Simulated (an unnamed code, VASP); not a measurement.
**Two plane-wave programs on Al**

File INCAR:

```
PREC = Accurate ; ENCUT = 520
EDIFF = 1E-6 ; ISMEAR = 0
SIGMA = 0.15 ; LREAL = False
LASPH = True ; NELM = 60
ALGO = Fast ; ISIF = 2
LWAVE = False ; LCHARG = False
GGA = PS ; NBANDS = 8
```

File KPOINTS:

```
regular mesh
0
Gamma
  26 26 26
```

The input POSCAR:

```
Al
1.0
   -1.6666804665      1.5461975413      1.6064390039
    1.6666804665     -1.5461975413      1.6064390039
    1.6666804665      1.5461975413     -1.6064390039
Al
1
Direct
    0.0000000000      0.0000000000      0.0000000000
```

Input for the unnamed code:

```yaml
crystal:
  lattice:
    - [-1.6666804665, 1.5461975413, 1.6064390039]
    - [1.6666804665, -1.5461975413, 1.6064390039]
    - [1.6666804665, 1.5461975413, -1.6064390039]
  atoms:
    - { symbol: Al, position: [0.0, 0.0, 0.0] }
basis:
  ecutwfc: 420
kpoints:
  mp_grid: { grid: [26, 26, 26] }
hamiltonian:
  xc: pbesol
scf:
  occupations: { method: gaussian, width: 0.15 }
output:
  forces: true
  stress: true
  eigenvalues: true
```

Change from the starting cell: strain +0.0375 x Voigt [1, -1, 0, 0, 0, 0], atoms carried along.

Alike in both runs: task single point; functional PBEsol; k mesh 26 × 26 × 26; occupations gaussian, width 0.15 eV; no spin polarisation.

```csv
,VASP,unnamed code
version,VASP 6.6.1,unnamed code
potentials or method,"VASP PAW PBE potentials, release 64 (Al)","scalar-relativistic, plane waves, PAW"
plane-wave cutoff (eV),520,420
valence electrons in the cell,3,3
```

|  | VASP | unnamed code | unnamed code less VASP |
| --- | --- | --- | --- |
| gap on the k mesh at the Fermi level (eV) | none | none | - |
| pressure (GPa) | 0.1 | 0.0 | -0.06 |
| traceless stress, the component that is largest in VASP (GPa) | 1.44 | 1.44 | -0.002 |

VASP's potentials were made for PBE, not for PBEsol. A gap of «none» marks a metal or a gap that the smearing closes. With one functional, cell and mesh, what is left measures potentials, basis and numerics.

Time and hardware:

|  | unnamed code | VASP |
| --- | --- | --- |
| wall time | 15 s | not given |
| run on | 1 thread | 1 core |
| processor | Arm Neoverse V1 | Intel Xeon 6975P-C (Granite Rapids) |
| launch command | `dft run input.yaml --threads 1 --pin off --max-ram 2560MiB --backend cpu --events-out ev --progress --plain --runs-dir out` | `mpirun -np 1 vasp_std > vasp.out` |

Each run was timed once on a host shared with other jobs, which can slow it. A run may also have computed things that aren't shown. The unnamed code was a development build. These times show the scale of the cost.
